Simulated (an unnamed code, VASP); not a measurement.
NbP in VASP and in the unnamed code

File INCAR:

```
PREC = Accurate
ENCUT = 500
EDIFF = 1E-6
ISMEAR = -1
SIGMA = 0.0454
LREAL = F
LASPH = T
NELM = 120
ALGO = Normal
ISIF = 2
LWAVE = F
LCHARG = F
GGA = RE
NBANDS = 16
GGA_COMPAT = F
```

KPOINTS

```
regular mesh
0
Gamma
  6 6 6
```

Contents of POSCAR:

```
NbP
1.0
    0.0000000000      2.5130290000      2.5130290000
    2.5130290000      0.0000000000      2.5130290000
    2.5130290000      2.5130290000      0.0000000000
Nb P
1 1
Direct
    0.0000000000      0.0000000000      0.0000000000
    0.5000000000      0.5000000000      0.5000000000
```

Input for the unnamed code:

```yaml
crystal:
  lattice:
    - [0.0, 2.513029, 2.513029]
    - [2.513029, 0.0, 2.513029]
    - [2.513029, 2.513029, 0.0]
  atoms:
    - { symbol: Nb, position: [0.0, 0.0, 0.0] }
    - { symbol: P, position: [0.5, 0.5, 0.5] }
  symmetry: { tolerance: 0.0003 }
kpoints:
  mp_grid: { grid: [6, 6, 6], shift: [0, 0, 0] }
magnetization:
  spin_polarized: false
scf:
  occupations: { method: fermi_dirac, width: 0.0454 }
hamiltonian:
  pseudopotentials: { kind: paw }
  xc: revpbe
basis:
  ecutwfc: 420
output:
  forces: true
  stress: true
  eigenvalues: true
```

Alike in both runs: task single point; functional revPBE; k mesh 6 × 6 × 6; occupations fermi-dirac, width 0.0454 eV; no spin polarisation.

|  | VASP | unnamed code |
| --- | --- | --- |
| version | VASP 6.6.1 | unnamed code |
| potentials or method | VASP PAW PBE potentials, release 64 (Nb_sv, P), cutoff 500 eV | PAW plane waves |
| valence electrons in the cell | 18 | 18 |

```tsv
	VASP	unnamed code	unnamed code less VASP
gap on the k mesh at the Fermi level (eV)	none	none	-
pressure (GPa)	7.1	7.6	+0.53
```

VASP's potentials were made for PBE, not for revPBE. A gap of «none» marks a metal or a gap that the smearing closes. With one functional, cell and mesh, what is left measures potentials, basis and numerics.

The k mesh is coarse, so the values compare programs but aren't converged.
